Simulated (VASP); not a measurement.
# MoS2 (w_h.pb) in VASP: single point with PBEsol+D3(BJ)

Aim: the single point of MoS2 (w_h.pb) with PBEsol+D3(BJ).

Everything below comes from runs of VASP 6.6.1. Logs are shortened: lines on timing, memory, paths and dates and some standing lists are left out, and cuts for length are marked.

**1. The cell of the first run**

The cell holds a slab with vacuum, 3 atoms: a = 3.120 Å, b = 3.120 Å, c = 25.082 Å, α = 90.00°, β = 90.00°, γ = 120.00°.

**2. Single point, PBEsol+D3(BJ)**

File INCAR:

```
  PREC = Accurate
  ENCUT = 400
  EDIFF = 1E-6
  ISMEAR = 0
  SIGMA = 0.04
  LREAL = False
  LASPH = True
  NELM = 120
  ALGO = Normal
  ISIF = 2
  LWAVE = False
  LCHARG = True
  LDIPOL = True
  IDIPOL = 3
  DIPOL = 0.5 0.5 0.641
  GGA = PS
  IVDW = 12
  LELF = True
  LVHAR = True
  LVACPOTAV = True
  NBANDS = 20
  GGA_COMPAT = False
  NELMDL = -8
```

File KPOINTS:

```
Automatic mesh
0
Gamma
  12 12 1
```

File POSCAR:

```
MoS2
1.0
    3.1195087184      0.0000000000      0.0000000000
   -1.5597543592      2.7015737975      0.0000000000
    0.0000000000      0.0000000000     25.0818443209
S Mo
2 1
Direct
    0.6666666667      0.3333333333      0.5779320213
    0.6666666667      0.3333333333      0.7033343223
    0.0000000000      1.0000000000      0.6409842982
```

Potentials or basis: VASP PAW PBE potentials, release 64 (S, Mo_sv).

Started as:

```
$ cat potpaw_PBE.64/S/POTCAR potpaw_PBE.64/Mo_sv/POTCAR > POTCAR
$ mpirun -np 1 vasp_std > vasp.out
```

OUTCAR:

```text
PREC = Accurate
   ENCUT = 400
   EDIFF = 1E-6
   ISMEAR = 0
   LREAL = False
   LASPH = True
   NELM = 120
   ISIF = 2
   GGA = PS
   IVDW = 12
   NELMDL = -8
 IVDW          = 12

 ion  position               nearest neighbor table
   1  0.667  0.333  0.578-   3 2.40   3 2.40   3 2.40
   2  0.667  0.333  0.703-   3 2.39   3 2.39   3 2.39
   3  0.000  0.000  0.641-   2 2.39   2 2.39   2 2.39   1 2.40   1 2.40   1 2.40

  LATTYP: Found a hexagonal cell.
 ALAT       =     3.1195087184
 C/A-ratio  =     8.0403187120

  Lattice vectors:

 A1 = (   3.1195087184,   0.0000000000,   0.0000000000)
 A2 = (  -1.5597543592,   2.7015737975,   0.0000000000)
 A3 = (   0.0000000000,   0.0000000000,  25.0818443209)

Analysis of symmetry for initial positions (statically):
=====================================================================
 Subroutine PRICEL returns:
 Original cell was already a primitive cell.

 Routine SETGRP: Setting up the symmetry group for a
 hexagonal supercell.

 Subroutine GETGRP returns: Found  6 space group operations
 (whereof  6 operations were pure point group operations)
 out of a pool of 24 trial point group operations.

The static configuration has the point symmetry C_3v.

Analysis of symmetry for dynamics (positions and initial velocities):
=====================================================================
 Subroutine PRICEL returns:
 Original cell was already a primitive cell.

 Routine SETGRP: Setting up the symmetry group for a
 hexagonal supercell.

 Subroutine GETGRP returns: Found  6 space group operations
 (whereof  6 operations were pure point group operations)
 out of a pool of 24 trial point group operations.

The dynamic configuration has the point symmetry C_3v.

 Subroutine INISYM returns: Found  6 space group operations
 (whereof  6 operations are pure point group operations),
 and found     1 'primitive' translations

----------------------------------------------------------------------------------------

                                     Primitive cell

  volume of cell :     211.3793

  direct lattice vectors                    reciprocal lattice vectors
     3.119508718  0.000000000  0.000000000     0.320563297  0.185077306  0.000000000
    -1.559754359  2.701573798  0.000000000     0.000000000  0.370154612  0.000000000
     0.000000000  0.000000000 25.081844321     0.000000000  0.000000000  0.039869476

  length of vectors
     3.119508718  3.119508718 25.081844321     0.370154612  0.370154612  0.039869476

  position of ions in fractional coordinates (direct lattice)
     0.666666667  0.333333333  0.577932021
     0.666666667  0.333333333  0.703334322
     0.000000000  0.000000000  0.640984298

  ion indices of the primitive-cell ions
   primitive index   ion index
                 1           1
                 2           2
                 3           3

----------------------------------------------------------------------------------------

 KPOINTS: Automatic mesh

Automatic generation of k-mesh.
 Grid dimensions read from file:
 generate k-points for:   12   12    1

 Generating k-lattice:

  Cartesian coordinates                     Fractional coordinates (reciprocal lattice)
     0.026713608  0.015423109  0.000000000     0.083333333  0.000000000  0.000000000
     0.000000000  0.030846218  0.000000000     0.000000000  0.083333333  0.000000000
     0.000000000  0.000000000  0.039869476     0.000000000  0.000000000  1.000000000

  Length of vectors
     0.030846218  0.030846218  0.039869476

  Shift w.r.t. Gamma in fractional coordinates (k-lattice)
     0.000000000  0.000000000  0.000000000

 Subroutine IBZKPT returns following result:
 ===========================================

 Found     19 irreducible k-points:

 Following reciprocal coordinates:
            Coordinates               Weight
  0.000000  0.000000  0.000000      1.000000
  0.083333  0.000000  0.000000      6.000000
  0.166667  0.000000  0.000000      6.000000
  0.250000  0.000000  0.000000      6.000000
  0.333333  0.000000  0.000000      6.000000
  0.416667  0.000000  0.000000      6.000000
[... 11 lines left out ...]
  0.333333  0.250000  0.000000     12.000000
  0.333333  0.333333  0.000000      2.000000
   k-points           NKPTS =     19   k-points in BZ     NKDIM =     19   number of bands    NBANDS=     20
   number of dos      NEDOS =    301   number of ions     NIONS =      3
   total plane-waves  NPLWV =  67200
   dimension x,y,z NGX =    20 NGY =   20 NGZ =  168
   dimension x,y,z NGXF=    40 NGYF=   40 NGZF=  336
   ions per type =               2   1
   NGX,Y,Z   is equivalent  to a cutoff of  10.66, 10.66, 11.14 a.u.
   NGXF,Y,Z  is equivalent  to a cutoff of  21.32, 21.32, 22.27 a.u.
 SYSTEM =  unknown system
   PREC   = accura    normal or accurate (medium, high low for compatibility)
   ISTART =      0    job   : 0-new  1-cont  2-samecut
   ICHARG =      2    charge: 1-file 2-atom 10-const
   ISPIN  =      1    spin polarized calculation?
   LNONCOLLINEAR =      F non collinear calculations
   LSORBIT =      F    spin-orbit coupling
   LASPH  =      T    aspherical Exc in radial PAW
   ENCUT  =  400.0 eV  29.40 Ry    5.42 a.u.   5.09  5.09 40.90*2*pi/ulx,y,z
   NELM   =    120;   NELMIN=  2; NELMDL= -8     # of ELM steps
   EDIFF  = 0.1E-05   stopping-criterion for ELM
   LREAL  =      F    real-space projection
   EDIFFG = 0.1E-04   stopping-criterion for IOM
   NSW    =      0    number of steps for IOM
   IBRION =     -1    ionic relax: 0-MD 1-quasi-New 2-CG
   NFREE  =      0    steps in history (QN), initial steepest desc. (CG)
   ISIF   =      2    stress and relaxation
   ISYM   =      2    0-nonsym 1-usesym 2-fastsym
   POTIM  = 0.5000    time-step for ionic-motion
   TEBEG  =    0.0;   TEEND  =   0.0 temperature during run
   PSTRESS=    0.0 pullay stress
   NELECT =      26.0000    total number of electrons
   NUPDOWN=      -1.0000    fix difference up-down
   EMIN   =  10.00;   EMAX   =-10.00  energy-range for DOS
   EFERMI =   0.00;   METHOD = LEGACY
   ISMEAR =     0;   SIGMA  =   0.04  broadening in eV -4-tet -1-fermi 0-gaus
   EFERMI_NEDOS =   21; number of points for ismear=-14 and -15
   IALGO  =     38    algorithm
   IMIX   =      4    mixing-type and parameters
     AMIX     =   0.40;   BMIX     =  1.00
     AMIX_MAG =   1.60;   BMIX_MAG =  1.00
  volume/ion in A,a.u.               =      70.46       475.49
  Fermi-wavevector in a.u.,A,eV,Ry     =   0.814164  1.538546  9.018794  0.662863
  Thomas-Fermi vector in A             =   1.924021
   LORBIT       =      0    0 simple, 1 ext, 2 COOP (PROOUT), +10 PAW based schemes
   GGA     = PS    functional components
   LHFCALC =     F    Hartree Fock is set to
   AEXX    =    0.0000 exact exchange contribution
   IVDW    =    12    specifies the selected vdW correction
   LEPSILON=     F    determine dielectric tensor
   LRPA    =     F    only Hartree local field effects (RPA)
 non-spin polarized calculation
 Gauss-broadening in eV      SIGMA  =   0.04
  energy-cutoff  :      400.00
  volume of cell :      211.38
 maximum number of plane-waves:      3875
   NGX = 11   NGY = 11   NGZ = 81

 dipolmoment           0.000000      0.000000     -0.000376 electrons x Angstroem

 number of electron      26.0000004 magnetization

 dipolmoment           0.000000      0.000000      0.000635 electrons x Angstroem

 Free energy of the ion-electron system (eV)
  ---------------------------------------------------
  ext. energy  EPLUGINS =         0.00000000
  ---------------------------------------------------
  free energy    TOTEN  =       -23.41642111 eV

  energy without entropy =      -23.41642111  energy(sigma->0) =      -23.41642111

 E-fermi :  -2.3745     XC(G=0):  -3.1299

 val. band max:       -2.6900961947   @ k =   0.3333   0.3333   0.0000
 cond. band min:      -0.7978938030   @ k =   0.1667   0.1667   0.0000
 fundamental gap:      1.8922023918
 Fermi energy:        -2.3745279852

 k-point     1 :       0.0000    0.0000    0.0000
  band No.  band energies     occupation
      1     -63.3838      2.00000
      2     -37.6118      2.00000
      3     -37.3176      2.00000
      4     -37.3176      2.00000
      5     -16.9667      2.00000
      6     -15.6404      2.00000
[... 12 lines left out ...]
     19       2.9152      0.00000
     20       3.3650      0.00000

 k-point     2 :       0.0833    0.0000    0.0000
  band No.  band energies     occupation
      1     -63.3805      2.00000
      2     -37.6056      2.00000
      3     -37.3493      2.00000
      4     -37.3248      2.00000
      5     -16.8542      2.00000
      6     -15.5926      2.00000
[... 12 lines left out ...]
     19       3.0574      0.00000
     20       3.5257      0.00000

 k-point     3 :       0.1667    0.0000    0.0000
  band No.  band energies     occupation
      1     -63.3715      2.00000
      2     -37.5884      2.00000
      3     -37.4355      2.00000
      4     -37.3443      2.00000
      5     -16.5333      2.00000
      6     -15.4562      2.00000
[... 12 lines left out ...]
     19       3.4726      0.00000
     20       3.9554      0.00000

 k-point     4 :       0.2500    0.0000    0.0000
  band No.  band energies     occupation
      1     -63.3592      2.00000
      2     -37.5649      2.00000
      3     -37.5515      2.00000
      4     -37.3709      2.00000
      5     -16.0552      2.00000
      6     -15.2548      2.00000
[... 314 lines left out ...]
 k-point    18 :       0.3333    0.2500    0.0000
  band No.  band energies     occupation
      1     -63.3298      2.00000
      2     -37.6984      2.00000
      3     -37.5581      2.00000
      4     -37.5089      2.00000
      5     -14.6595      2.00000
      6     -14.6221      2.00000
[... 12 lines left out ...]
     19       5.6052      0.00000
     20       6.6827      0.00000

 k-point    19 :       0.3333    0.3333    0.0000
  band No.  band energies     occupation
      1     -63.3281      2.00000
      2     -37.6632      2.00000
      3     -37.6127      2.00000
      4     -37.5057      2.00000
      5     -14.5958      2.00000
      6     -14.5453      2.00000
[... 12 lines left out ...]
     19       4.8889      0.00000
     20       6.9743      0.00000

------------------------ aborting loop because EDIFF is reached ----------------------------------------

 Edisp (eV)   -0.74773

 E8    (eV) :    -0.4903

  FORCE on cell =-STRESS in cart. coord.  units (eV):
  Direction    XX          YY          ZZ          XY          YZ          ZX
  --------------------------------------------------------------------------------------
  -------------------------------------------------------------------------------------
  Total      -0.37148    -0.37148    -0.69036     0.00000     0.00000     0.00000
  in kB      -2.81567    -2.81567    -5.23268     0.00000     0.00000     0.00000
  external pressure =       -3.62 kB  Pullay stress =        0.00 kB

 VOLUME and BASIS-vectors are now :
 -----------------------------------------------------------------------------
  energy-cutoff  :      400.00
  volume of cell :      211.38
      direct lattice vectors                 reciprocal lattice vectors
     3.119508718  0.000000000  0.000000000     0.320563297  0.185077306  0.000000000
    -1.559754359  2.701573798  0.000000000     0.000000000  0.370154612  0.000000000
     0.000000000  0.000000000 25.081844321     0.000000000  0.000000000  0.039869476

 POSITION                                       TOTAL-FORCE (eV/Angst)
 -----------------------------------------------------------------------------------
      1.55975      0.90052     14.49560         0.000000     -0.000000      0.319747
      1.55975      0.90052     17.64092        -0.000000     -0.000000     -0.043581
      0.00000      0.00000     16.07707         0.000000      0.000000     -0.276166
 -----------------------------------------------------------------------------------
    total drift:                                0.000000     -0.000000     -0.000031

  FREE ENERGIE OF THE ION-ELECTRON SYSTEM (eV)
  ---------------------------------------------------
  free  energy   TOTEN  =       -24.1641479907 eV

  energy  without entropy=      -24.1641479907  energy(sigma->0) =      -24.16414799

 vacuum level on the upper side and lower side of the slab         3.211         3.198
```

Run time: 1.7 min. Hardware: 1 thread of AMD EPYC 7R43 (Zen 3), shared host; peak memory 0.22 GiB.

Results:

* Free energy: -24.1641 eV
* Largest force: 0.320 eV/Å
* Band gap on the k mesh: 1.89 eV, indirect (least direct gap 1.91 eV)
* Dispersion energy per atom: -0.249 eV

Forces on the atoms (eV/Å):
```
S    0.000  0.000  0.320
S    0.000  0.000 -0.044
Mo   0.000  0.000 -0.276
```

Caveat: the PAW data sets were made with another functional, which shifts forces and pressure a little.
